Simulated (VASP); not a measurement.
Write the native input for VASP 6.6.1 that does the following.

```yaml
Task: single point
Functional: r2SCAN
Potentials_or_basis: VASP PAW PBE potentials, release 64 (Mn_pv, O)
Cutoff: 520 eV
k_mesh: 4 × 4 × 4
Occupations: gaussian, width 0.1 eV
Spin: collinear spin, ferromagnetic start
Starting_moments: "[4.0, 4.0, 0.0, 0.0, 0.0, 0.0] μB"
Dipole_correction: no
Further_INCAR_settings: ALGO = Normal; EDIFF = 1e-06; NBANDS = 38
```

The system is MnO2.

```
Mn O
1.0
     2.32088   -4.94317    0.00440
     2.32088    4.94317    0.00440
    -0.82257    0.00000    4.56766
Mn O
2 4
Direct
  0.50000 0.50000 0.00000
  0.00000 0.00000 0.50000
  0.39641 0.10359 0.75000
  0.89641 0.60359 0.25000
  0.60359 0.89641 0.25000
  0.10359 0.39641 0.75000
```

This cell differs from its parent crystal: atoms taken out.

The input as run:

POSCAR

```
MnO2
1.0
    2.3208750023     -4.9431703085      0.0043987160
    2.3208750023      4.9431703085      0.0043987160
   -0.8225679089      0.0000000000      4.5676636271
Mn O
2 4
Direct
    0.5000000000      0.5000000000      0.0000000000
    0.0000000000      0.0000000000      0.5000000000
    0.3964135670      0.1035863246      0.7500000029
    0.8964136754      0.6035864330      0.2499999971
    0.6035864330      0.8964136754      0.2499999971
    0.1035863246      0.3964135670      0.7500000029
```

INCAR.step1

```
SYSTEM = MnO2
PREC     = Accurate       ! precision mode
ENCUT    = 520            ! plane-wave cutoff, eV
ISMEAR   = 0              ! smearing method
SIGMA    = 0.1            ! smearing width, eV
LREAL    = .False.        ! projectors in reciprocal space
LASPH    = .True.         ! aspherical terms in the spheres
NELM     = 150            ! most SCF steps
ISPIN    = 2              ! spin polarisation
MAGMOM   = 4 4 0 0 0 0    ! initial moments
LMAXMIX  = 4              ! l up to which the mixer works
NBANDS   = 38             ! bands
GGA      = PE             ! functional
ALGO     = Normal         ! electronic algorithm
EDIFF    = 1E-4           ! SCF threshold, eV
LWAVE    = .True.         ! write WAVECAR
LCHARG   = .False.        ! write CHGCAR
```

INCAR.step2

```
SYSTEM = MnO2
PREC     = Accurate       ! precision mode
ENCUT    = 520            ! plane-wave cutoff, eV
EDIFF    = 1E-6           ! SCF threshold, eV
ISMEAR   = 0              ! smearing method
SIGMA    = 0.1            ! smearing width, eV
LREAL    = .False.        ! projectors in reciprocal space
LASPH    = .True.         ! aspherical terms in the spheres
NELM     = 150            ! most SCF steps
ALGO     = Normal         ! electronic algorithm
ISIF     = 2              ! what is computed and relaxed
LWAVE    = .False.        ! write WAVECAR
LCHARG   = .False.        ! write CHGCAR
ISPIN    = 2              ! spin polarisation
MAGMOM   = 4 4 0 0 0 0    ! initial moments
LORBIT   = 11             ! projections on sites
LMAXMIX  = 4              ! l up to which the mixer works
METAGGA  = R2SCAN         ! meta-GGA
LMIXTAU  = .True.       
NBANDS   = 38             ! bands
ISTART   = 1
```

KPOINTS

```
regular mesh
0
Gamma
  4 4 4
  0 0 0
```

Potentials or basis: VASP PAW PBE potentials, release 64 (Mn_pv, O).

Run with:

```sh
$ cat potpaw_PBE.64/Mn_pv/POTCAR potpaw_PBE.64/O/POTCAR > POTCAR
$ cp INCAR.step1 INCAR
$ mpirun -np 1 vasp_std > vasp.out
$ cp INCAR.step2 INCAR
$ mpirun -np 1 vasp_std > vasp.out
```

It gave:

```
Pressure                                              : -20.5 GPa
Largest force                                         : 3.740 eV/Å
Band gap on the k mesh                                : zero (filled and empty bands overlap)
Net moment                                            : 6.00 μB per cell
Site moments                                          : Mn +3.94; O -0.51 μB
Valence electrons inside the program's atomic spheres : Mn 11.21; O 4.80
```

Caveat: the k points lie up to 0.38 Å⁻¹ apart; the cell differs from its parent crystal (atoms taken out); the PAW data sets were made with another functional, which shifts forces and pressure a little; semilocal functionals often make such compounds metallic where correlation or magnetic order opens a gap, which also shifts bond lengths; the run started ferromagnetic, and an antiferromagnetic order may lie lower in energy.

Run time: 11 min on 1 thread of Intel(R) Xeon(R) Platinum 8488C (Sapphire Rapids), on a shared host, peak memory 0.38 GiB.
